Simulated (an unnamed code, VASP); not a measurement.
**BP: VASP beside the unnamed code**

```xyz
2
Lattice="0.0000 2.2600 2.2600 2.2600 0.0000 2.2600 2.2600 2.2600 0.0000" Properties=species:S:1:pos:R:3 pbc="T T T"
B     0.0000    0.0000    0.0000
P     1.1300    1.1300    1.1300
```

Alike in both runs: task single point; functional LDA; k mesh 8 × 8 × 8; occupations gaussian, width 0.1 eV; no spin polarisation.

|  | VASP | unnamed code |
| --- | --- | --- |
| version | VASP 6.6.1 | unnamed code |
| potentials or method | VASP PAW LDA potentials, release 64 (B, P), cutoff 500 eV | scalar-relativistic, plane waves, PAW |
| valence electrons in the cell | 8 | 8 |

```tsv
	VASP	unnamed code	unnamed code less VASP
gap on the k mesh at the Fermi level (eV)	1.20	1.20	-0.001
least direct gap on the mesh (eV)	3.40	3.39	-0.003
pressure (GPa)	-3.4	-3.3	+0.11
```

LDA's correlation is that of Perdew and Zunger in VASP and of Perdew and Wang (1992) in the unnamed code.

How long it took:

|  | VASP | unnamed code |
| --- | --- | --- |
| wall time | not given | 0.25 s |
| run on | 1 core | 4 threads |
| processor | AMD EPYC 7R13 | Intel Xeon 6975P-C (Granite Rapids) |
| launch command | `mpirun -np 1 vasp_std > vasp.out` | `dft run input.yaml --threads 4 --pin off --max-ram 10240MiB --backend cpu --events-out ev --progress --plain --runs-dir out` |

Each time is that of a single run on a shared host, so it is rough. A time includes anything else that the run computed. The unnamed code was a development build. These times show the scale of the cost.
